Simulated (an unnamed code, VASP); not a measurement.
# Two plane-wave programs on Ga4P4CO

The input INCAR:

```
SYSTEM = Ga4P4CO
ALGO = Normal
DIPOL = 0.5 0.5 0.254
EDIFF = 1E-6
ENCUT = 520
GGA = PE
GGA_COMPAT = .FALSE.
IDIPOL = 3
ISIF = 2
ISMEAR = 0
IVDW = 12
LASPH = .TRUE.
LCHARG = .FALSE.
LDIPOL = .TRUE.
LREAL = .FALSE.
LWAVE = .FALSE.
NBANDS = 52
NELM = 120
NELMDL = -8
PREC = Accurate
SIGMA = 0.05
```

Contents of KPOINTS:

```
k-points
0
G
  6 6 1
  0 0 0
```

POSCAR

```
Ga4P4CO
1.0
    7.7624158695      0.0000000000      0.0000000000
   -3.8812079347      6.7224493377      0.0000000000
    0.0000000000      0.0000000000     18.3968054313
Ga P C O
4 4 1 1
Direct
    0.1666666667      0.3333333333      0.2389983113
    0.1666666667      0.8333333333      0.2389983113
    0.6666666667      0.3333333333      0.2389983113
    0.6666666667      0.8333333333      0.2389983113
    0.3333333333      0.1666666667      0.2174290539
    0.3333333333      0.6666666667      0.2174290539
    0.8333333333      0.1666666667      0.2174290539
    0.8333333333      0.6666666667      0.2174290539
    0.7500000000      0.7500000000      0.3308620866
    0.7068609616      0.7931390384      0.3854688210
```

Input for the unnamed code:

```yaml
crystal:
  lattice:
    - [7.7624158695, 0.0, 0.0]
    - [-3.8812079347, 6.7224493377, 0.0]
    - [0.0, 0.0, 18.3968054313]
  atoms:
    - { symbol: Ga, position: [0.1666666667, 0.3333333333, 0.2389983113] }
    - { symbol: Ga, position: [0.1666666667, 0.8333333333, 0.2389983113] }
    - { symbol: Ga, position: [0.6666666667, 0.3333333333, 0.2389983113] }
    - { symbol: Ga, position: [0.6666666667, 0.8333333333, 0.2389983113] }
    - { symbol: P, position: [0.3333333333, 0.1666666667, 0.2174290539] }
    - { symbol: P, position: [0.3333333333, 0.6666666667, 0.2174290539] }
    - { symbol: P, position: [0.8333333333, 0.1666666667, 0.2174290539] }
    - { symbol: P, position: [0.8333333333, 0.6666666667, 0.2174290539] }
    - { symbol: C, position: [0.75, 0.75, 0.3308620866] }
    - { symbol: O, position: [0.7068609616, 0.7931390384, 0.385468821] }
basis:
  ecutwfc: 420
kpoints:
  mp_grid: { grid: [6, 6, 1] }
hamiltonian:
  xc: pbe
  pseudopotentials: { kind: paw, paw: { folder: soft_1 } }
  dispersion: d3bj
scf:
  occupations: { method: gaussian, width: 0.05 }
output:
  forces: true
  eigenvalues: true
efield:
  axis: 3
  dipole_correction: true
  ramp_width: 0.04
```

Alike in both runs: task single point; functional PBE; dispersion D3(BJ); k mesh 6 × 6 × 1; occupations gaussian, width 0.05 eV; no spin polarisation.

```csv
,VASP,unnamed code
version,VASP 6.6.1,unnamed code
potentials or method,"VASP PAW PBE potentials, release 64 (Ga_d, P, C, O), cutoff 520 eV","scalar-relativistic, plane waves, PAW"
valence electrons in the cell,82,82
```

|  | VASP | unnamed code | unnamed code less VASP |
| --- | --- | --- | --- |
| gap on the k mesh at the Fermi level (eV) | 0.01 | 0.01 | -0.002 |
| least direct gap on the mesh (eV) | 0.30 | 0.29 | -0.003 |
| rms of the force components (eV/Å) | 0.954 | 1.014 | +0.0602 |

Atom by atom the forces differ by 0.201 eV/Å (rms over components).

Noted on VASP's run: the standard files for N, O and F lose accuracy on very short bonds.

How long it took:

|  | unnamed code | VASP |
| --- | --- | --- |
| wall time | 67 s | not given |
| run on | 1 thread | 1 core |
| processor | Arm Neoverse V2 | Intel Xeon 8259CL |
| launch command | `dft run input.yaml --threads 1 --pin off --max-ram 3072MiB --backend cpu --events-out ev --progress --plain --runs-dir out` | `mpirun -np 1 vasp_std > vasp.out` |

Each run was timed once on a host shared with other jobs, which can slow it. A time includes anything else that the run computed. The unnamed code was a development build.
